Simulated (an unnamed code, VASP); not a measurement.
GePt in VASP and in the unnamed code

```
Ge Pt
1.0
     4.19142    0.00000    0.00000
    -2.09571    3.62988    0.00000
     0.00000    0.00000    4.51733
Ge Pt
2 2
Direct
  0.33333 0.66667 0.00000
  0.66667 0.33333 0.00000
  0.33333 0.66667 0.50000
  0.66667 0.33333 0.50000
```

Alike in both runs: task relaxation of cell and atoms; functional PBE; k mesh 6 × 6 × 4; occupations gaussian, width 0.1 eV; no spin polarisation.

|  | VASP | unnamed code |
| --- | --- | --- |
| version | VASP 6.6.1 | unnamed code |
| potentials or method | VASP PAW PBE potentials, release 64 (Ge_d, Pt), cutoff 600 eV | scalar-relativistic, plane waves, PAW |
| valence electrons in the cell | 48 | 64 |

```tsv
	VASP	unnamed code	unnamed code less VASP
gap on the k mesh at the Fermi level, each at its own relaxed structure (eV)	none	none	-
relaxed volume (Å³/atom)	21.86	21.88	+0.022
relaxed length of the cell vector where the two differ most in proportion (Å)	4.498	4.502	+0.0041
```

A gap of «none» marks a metal or a gap that the smearing closes. VASP's potentials hold 48 valence electrons a cell and the unnamed code's 64, so a difference there can come from the potentials and not from the codes.

Spin-orbit coupling is off throughout. Noted on VASP's run: the volume moved by over 15 %.

Run times:

|  | VASP | unnamed code |
| --- | --- | --- |
| wall time | not given | 16 s |
| run on | 1 core | 1 thread |
| processor | Intel Xeon Platinum 8488C (Sapphire Rapids) | Intel Xeon 6975P-C (Granite Rapids) |
| launch command | `mpirun -np 1 vasp_std > vasp.out` | `dft run input.yaml --threads 1 --pin off --max-ram 2560MiB --backend cpu --events-out ev --progress --plain --runs-dir out` |

Each time is that of a single run on a shared host, so it is rough. The unnamed code's time covers its whole relaxation, of 8 steps. The unnamed code was a development build.
